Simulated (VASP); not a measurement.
# MoS2 in VASP: notebook

Runs on MoS2. Level: PBE+D3(BJ). Tasks: single point.

Program: VASP 6.6.1. These are calculated values, not measurements. Logs are shortened: lines on timing, memory, paths and dates and some standing lists are left out, and cuts for length are marked.

## (1) The cell of the first run

The structure is trigonal, space group P-3m1 (No. 164). The conventional cell has a = 3.181 Å, b = 3.181 Å, c = 12.021 Å, α = 90.00°, β = 90.00°, γ = 120.00°. Mo (site symmetry 3m) has 6 S at 2.41 Å and 6 Mo at 3.18 Å within 3.2 Å. Within 3.2 Å of S (site symmetry 3m) lie 3 Mo at 2.41 Å and 7 S at 3.11 to 3.18 Å. S (site symmetry 3m) has 3 Mo at 2.41 Å and 7 S at 3.11 to 3.18 Å within 3.2 Å.

## (2) Single point, PBE+D3(BJ) (biaxial strain in the a-b plane: +1.0 %)

INCAR

```
  ALGO = Normal
  EDIFF = 1E-6
  ENCUT = 520
  GGA = PE
  ISIF = 2
  ISMEAR = 0
  IVDW = 12
  LASPH = True
  LCHARG = False
  LREAL = False
  LWAVE = False
  NBANDS = 35
  NELM = 100
  PREC = Accurate
  SIGMA = 0.02
```

KPOINTS

```
k-points
0
Gamma
  12 12 4
```

POSCAR

```
MoS2
1.0
    3.1807787854      0.0000000000      0.0000000000
   -1.5903893927      2.7546352319      0.0000000000
    0.0000000000      0.0000000000     12.0213229118
Mo S
2 4
Direct
    0.6666666667      0.3333333333      0.2497827750
    0.3333333333      0.6666666667      0.7502172250
    0.3333333333      0.6666666667      0.3792579737
    0.6666666667      0.3333333333      0.8796916104
    0.3333333333      0.6666666667      0.1203083896
    0.6666666667      0.3333333333      0.6207420263
```

Potentials or basis: VASP PAW PBE potentials, release 64 (Mo_sv, S).

On the command line:

```bash
$ cat potpaw_PBE.64/Mo_sv/POTCAR potpaw_PBE.64/S/POTCAR > POTCAR
$ mpirun -np 1 vasp_std > vasp.out
```

OUTCAR:

```text
EDIFF = 1E-6
   ENCUT = 520
   GGA = PE
   ISIF = 2
   ISMEAR = 0
   IVDW = 12
   LASPH = True
   LREAL = False
   NELM = 100
   PREC = Accurate
 IVDW          = 12

 ion  position               nearest neighbor table
   1  0.667  0.333  0.250-   5 2.41   5 2.41   5 2.41   3 2.41   3 2.41   3 2.41
   2  0.333  0.667  0.750-   4 2.41   4 2.41   4 2.41   6 2.41   6 2.41   6 2.41
   3  0.333  0.667  0.379-   1 2.41   1 2.41   1 2.41
   4  0.667  0.333  0.880-   2 2.41   2 2.41   2 2.41
   5  0.333  0.667  0.120-   1 2.41   1 2.41   1 2.41
   6  0.667  0.333  0.621-   2 2.41   2 2.41   2 2.41

  LATTYP: Found a hexagonal cell.
 ALAT       =     3.1807787854
 C/A-ratio  =     3.7793646534

  Lattice vectors:

 A1 = (   3.1807787854,   0.0000000000,   0.0000000000)
 A2 = (  -1.5903893927,   2.7546352319,   0.0000000000)
 A3 = (   0.0000000000,   0.0000000000,  12.0213229118)

Analysis of symmetry for initial positions (statically):
=====================================================================
 Subroutine PRICEL returns:
 Original cell was already a primitive cell.

 Routine SETGRP: Setting up the symmetry group for a
 hexagonal supercell.

 Subroutine GETGRP returns: Found 12 space group operations
 (whereof 12 operations were pure point group operations)
 out of a pool of 24 trial point group operations.

The static configuration has the point symmetry D_3d.

Analysis of symmetry for dynamics (positions and initial velocities):
=====================================================================
 Subroutine PRICEL returns:
 Original cell was already a primitive cell.

 Routine SETGRP: Setting up the symmetry group for a
 hexagonal supercell.

 Subroutine GETGRP returns: Found 12 space group operations
 (whereof 12 operations were pure point group operations)
 out of a pool of 24 trial point group operations.

The dynamic configuration has the point symmetry D_3d.

 Subroutine INISYM returns: Found 12 space group operations
 (whereof 12 operations are pure point group operations),
 and found     1 'primitive' translations

----------------------------------------------------------------------------------------

                                     Primitive cell

  volume of cell :     105.3295

  direct lattice vectors                    reciprocal lattice vectors
     3.180778785  0.000000000  0.000000000     0.314388415  0.181512236  0.000000000
[... 97 lines left out ...]
   NSW    =      0    number of steps for IOM
   IBRION =     -1    ionic relax: 0-MD 1-quasi-New 2-CG
   NFREE  =      0    steps in history (QN), initial steepest desc. (CG)
   ISIF   =      2    stress and relaxation
   ISYM   =      2    0-nonsym 1-usesym 2-fastsym
   POTIM  = 0.5000    time-step for ionic-motion
   TEBEG  =    0.0;   TEEND  =   0.0 temperature during run
   PSTRESS=    0.0 pullay stress
   NELECT =      52.0000    total number of electrons
   NUPDOWN=      -1.0000    fix difference up-down
   EMIN   =  10.00;   EMAX   =-10.00  energy-range for DOS
   EFERMI =   0.00;   METHOD = LEGACY
   ISMEAR =     0;   SIGMA  =   0.02  broadening in eV -4-tet -1-fermi 0-gaus
   EFERMI_NEDOS =   21; number of points for ismear=-14 and -15
   IALGO  =     38    algorithm
   IMIX   =      4    mixing-type and parameters
     AMIX     =   0.40;   BMIX     =  1.00
     AMIX_MAG =   1.60;   BMIX_MAG =  1.00
  volume/ion in A,a.u.               =      17.55       118.47
  Fermi-wavevector in a.u.,A,eV,Ry     =   1.293876  2.445071 22.777720  1.674115
  Thomas-Fermi vector in A             =   2.425494
   LORBIT       =      0    0 simple, 1 ext, 2 COOP (PROOUT), +10 PAW based schemes
   GGA     = PE    functional components
   LHFCALC =     F    Hartree Fock is set to
   AEXX    =    0.0000 exact exchange contribution
   IVDW    =    12    specifies the selected vdW correction
   LEPSILON=     F    determine dielectric tensor
   LRPA    =     F    only Hartree local field effects (RPA)
 non-spin polarized calculation
 Gauss-broadening in eV      SIGMA  =   0.02
  energy-cutoff  :      520.00
  volume of cell :      105.33
 maximum number of plane-waves:      2864
   NGX = 11   NGY = 11   NGZ = 45

 number of electron      52.0000002 magnetization

 Free energy of the ion-electron system (eV)
  ---------------------------------------------------
  ext. energy  EPLUGINS =         0.00000000
  ---------------------------------------------------
  free energy    TOTEN  =       -43.56477768 eV

  energy without entropy =      -43.56477768  energy(sigma->0) =      -43.56477768

 E-fermi :   8.0842     XC(G=0): -10.9450

 val. band max:        7.8484639022   @ k =   0.0000   0.0000   0.0000
 cond. band min:       8.6117789293   @ k =   0.1667   0.1667   0.0000
 fundamental gap:      0.7633150271
 Fermi energy:         8.0841927162

 k-point     1 :       0.0000    0.0000    0.0000
  band No.  band energies     occupation
      1     -53.7946      2.00000
      2     -53.7946      2.00000
      3     -27.9367      2.00000
      4     -27.9366      2.00000
      5     -27.7341      2.00000
      6     -27.7341      2.00000
[... 901 lines left out ...]
     34      10.4703      0.00000
     35      14.8279      0.00000

 [... further k-points ...]

------------------------ aborting loop because EDIFF is reached ----------------------------------------

 Edisp (eV)   -2.58721

 E8    (eV) :    -1.0432

  FORCE on cell =-STRESS in cart. coord.  units (eV):
  Direction    XX          YY          ZZ          XY          YZ          ZX
  --------------------------------------------------------------------------------------
  -------------------------------------------------------------------------------------
  Total      -1.91980    -1.91980    -0.18840    -0.00000     0.00000     0.00000
  in kB     -29.20232   -29.20232    -2.86574    -0.00000     0.00000     0.00000
  external pressure =      -20.42 kB  Pullay stress =        0.00 kB

 VOLUME and BASIS-vectors are now :
 -----------------------------------------------------------------------------
  energy-cutoff  :      520.00
  volume of cell :      105.33
      direct lattice vectors                 reciprocal lattice vectors
     3.180778785  0.000000000  0.000000000     0.314388415  0.181512236  0.000000000
    -1.590389393  2.754635232  0.000000000     0.000000000  0.363024472  0.000000000
     0.000000000  0.000000000 12.021322912     0.000000000  0.000000000  0.083185520

 POSITION                                       TOTAL-FORCE (eV/Angst)
 -----------------------------------------------------------------------------------
      1.59039      0.91821      3.00272         0.000000     -0.000000      0.001470
     -0.00000      1.83642      9.01860        -0.000000      0.000000     -0.001470
     -0.00000      1.83642      4.55918        -0.000000      0.000000     -0.040230
      1.59039      0.91821     10.57506         0.000000     -0.000000     -0.045210
     -0.00000      1.83642      1.44627        -0.000000      0.000000      0.045210
      1.59039      0.91821      7.46214         0.000000     -0.000000      0.040230
 -----------------------------------------------------------------------------------
    total drift:                               -0.000000      0.000000      0.000000

  FREE ENERGIE OF THE ION-ELECTRON SYSTEM (eV)
  ---------------------------------------------------
  free  energy   TOTEN  =       -46.1519855531 eV

  energy  without entropy=      -46.1519855531  energy(sigma->0) =      -46.15198555
```

stdout:

```text
POSCAR found type information on POSCAR MoS
 POSCAR found :  2 types and       6 ions
 scaLAPACK will be used
 LDA part: xc-table for (Slater+PW92), standard interpolation
 POSCAR, INCAR and KPOINTS ok, starting setup
 FFT: planning ... GRIDC
 FFT: planning ... GRID_SOFT
 FFT: planning ... GRID
 WAVECAR not read
 entering main loop
```

Wall time 83 s (1 thread of Intel Xeon 6975P-C (Granite Rapids), shared host); peak memory 0.35 GiB.

What came out:

```yaml
Free_energy: -46.1520 eV
Pressure: -2.0 GPa
Largest_force: 0.045 eV/Å
Band_gap_on_the_k_mesh: 0.76 eV (least direct gap 1.60 eV)
Dispersion_energy_per_atom: -0.431 eV
```

Forces on the atoms (eV/Å):
```
Mo   0.000  0.000  0.001
Mo   0.000  0.000 -0.001
S    0.000  0.000 -0.040
S    0.000  0.000 -0.045
S    0.000  0.000  0.045
S    0.000  0.000  0.040
```

Levels at points of the mesh, in eV from the valence-band top:
| k point | band 23 | band 24 | band 25 | band 26 | band 27 | band 28 | band 29 | band 30 |
| --- | --- | --- | --- | --- | --- | --- | --- | --- |
| (0.00, 0.00, 0.00) | -2.29 | -1.22 | -1.06 | 0.00 | 1.94 | 1.94 | 1.97 | 1.97 |
| (0.50, 0.00, 0.00) | -1.94 | -1.68 | -1.55 | -1.37 | 1.43 | 1.49 | 1.84 | 2.12 |
| (0.00, 0.00, 0.50) | -2.32 | -2.32 | -0.25 | -0.24 | 1.94 | 1.94 | 1.94 | 1.94 |
| (0.50, 0.00, 0.50) | -1.81 | -1.81 | -1.45 | -1.44 | 1.45 | 1.45 | 1.99 | 1.99 |

Caveat: the cell differs from its parent crystal (biaxial strain in the a-b plane: +1.0 %). A k mesh can miss the band edges.

[end of part 1 of 2]
